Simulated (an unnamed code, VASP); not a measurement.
**GaP: VASP beside the unnamed code**

POSCAR

```
GaP
1.0
    0.0102196875      2.7252500000      2.7252500000
    2.7252500000      0.0102196875      2.7252500000
    2.7354696875      2.7354696875      0.0000000000
Ga P
1 1
Direct
    0.0000000000      0.0000000000      0.0000000000
    0.7500000000      0.7500000000      0.7500000000
```

File INCAR.step1:

```
SYSTEM = GaP
ALGO = Normal
EDIFF = 1E-4
ENCUT = 520
GGA = PE
ISMEAR = 0
LASPH = .TRUE.
LCHARG = .FALSE.
LREAL = .FALSE.
LWAVE = .TRUE.
NBANDS = 16
NELM = 100
PREC = Accurate
SIGMA = 0.05
```

File INCAR.step2:

```
SYSTEM = GaP
ALGO = Normal
EDIFF = 1E-6
ENCUT = 520
ISIF = 2
ISMEAR = 0
ISTART = 1
LASPH = .TRUE.
LCHARG = .FALSE.
LMIXTAU = .TRUE.
LREAL = .FALSE.
LWAVE = .FALSE.
METAGGA = R2SCAN
NBANDS = 16
NELM = 100
PREC = Accurate
SIGMA = 0.05
```

KPOINTS

```
k-points
0
G
  8 8 8
  0 0 0
```

Input for the unnamed code:

```yaml
crystal:
  lattice:
    - [0.0102196875, 2.72525, 2.72525]
    - [2.72525, 0.0102196875, 2.72525]
    - [2.7354696875, 2.7354696875, 0.0]
  atoms:
    - { symbol: Ga, position: [0.0, 0.0, 0.0] }
    - { symbol: P, position: [0.75, 0.75, 0.75] }
basis:
  ecutwfc: 500
kpoints:
  mp_grid: { grid: [8, 8, 8] }
hamiltonian:
  xc: r2scan
scf:
  occupations: { method: gaussian, width: 0.05 }
output:
  forces: true
  stress: true
  eigenvalues: true
```

Change from the starting cell: strain +0.0075 x Voigt [0, 0, 0, 0, 0, 1], atoms carried along.

Alike in both runs: task single point; functional r2SCAN; k mesh 8 × 8 × 8; occupations gaussian, width 0.05 eV; no spin polarisation.

|  | VASP | unnamed code |
| --- | --- | --- |
| version | VASP 6.6.1 | unnamed code |
| potentials or method | VASP PAW PBE potentials, release 64 (Ga_d, P) | scalar-relativistic, plane waves, PAW |
| plane-wave cutoff (eV) | 520 | 500 |
| valence electrons in the cell | 18 | 18 |

The unnamed code gave:

- gap on the k mesh at the Fermi level (eV): 1.88
- least direct gap on the mesh (eV): 2.35
- pressure (GPa): 0.1
- traceless stress, the component that is largest in VASP (GPa): -0.71
- rms of the force components (eV/Å): 0.032

Q: What did VASP give for the same quantities?

A: gap on the k mesh at the Fermi level (eV): 1.89; least direct gap on the mesh (eV): 2.33; pressure (GPa): 0.0; traceless stress, the component that is largest in VASP (GPa): -0.72; rms of the force components (eV/Å): 0.032.

VASP's potentials were made for PBE, not for r2SCAN. Atom by atom the forces differ by 0.000 eV/Å (rms over components). With one functional, cell and mesh, what is left measures potentials, basis and numerics.

Time and hardware:

|  | VASP | unnamed code |
| --- | --- | --- |
| wall time | not given | 11 s |
| run on | 1 core | 1 thread |
| processor | Intel Xeon 6975P-C (Granite Rapids) | Arm Neoverse V2 |
| launch command | `mpirun -np 1 vasp_std > vasp.out` | `dft run input.yaml --threads 1 --pin off --max-ram 2560MiB --backend cpu --events-out ev --progress --plain --runs-dir out` |

Each time is that of a single run on a host shared with other jobs, which can slow it. A time includes anything else that the run computed. The unnamed code was a development build.
